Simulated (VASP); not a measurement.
Input of a VASP 6.6.1 run:

File INCAR:

```
SYSTEM = MoS2
ALGO = Normal
EDIFF = 1E-6
ENCUT = 500
GGA = PE
GGA_COMPAT = .False.
ISIF = 2
ISMEAR = 0
LASPH = .True.
LCHARG = .False.
LREAL = .False.
LWAVE = .False.
NBANDS = 20
NELM = 120
PREC = Accurate
SIGMA = 0.01
```

Contents of KPOINTS:

```
k-points
0
Gamma
  6 6 6
  0 0 0
```

Contents of POSCAR:

```
MoS2
1.0
    1.5875907324      0.9165959367      6.1939396871
   -1.5875907324      0.9165959367      6.1939396871
    0.0000000000     -1.8331918734      6.1939396871
Mo S
1 2
Direct
   -0.0000146007     -0.0000146007     -0.0000146007
    0.4170015113      0.4170015113      0.4170015113
    0.2496797561      0.2496797561      0.2496797561
```

Potentials or basis: VASP PAW PBE potentials, release 64 (Mo_sv, S).

The run is started by

```console
$ cat potpaw_PBE.64/Mo_sv/POTCAR potpaw_PBE.64/S/POTCAR > POTCAR
$ mpirun -np 1 vasp_std > vasp.out
```

(1) Predict the largest force.

(2) Predict the band gap on the k mesh.

(3) Estimate the pressure.

Answers

(1) 0.103 eV/Å.

(2) 0.97 eV (least direct gap 1.69 eV).

(3) 2.3 GPa.

Cost: the PBE single point behind this (3 atoms in its input) took 62 s of wall time on one MPI rank of Intel Xeon 8481C. The host was shared, so the time is rough.
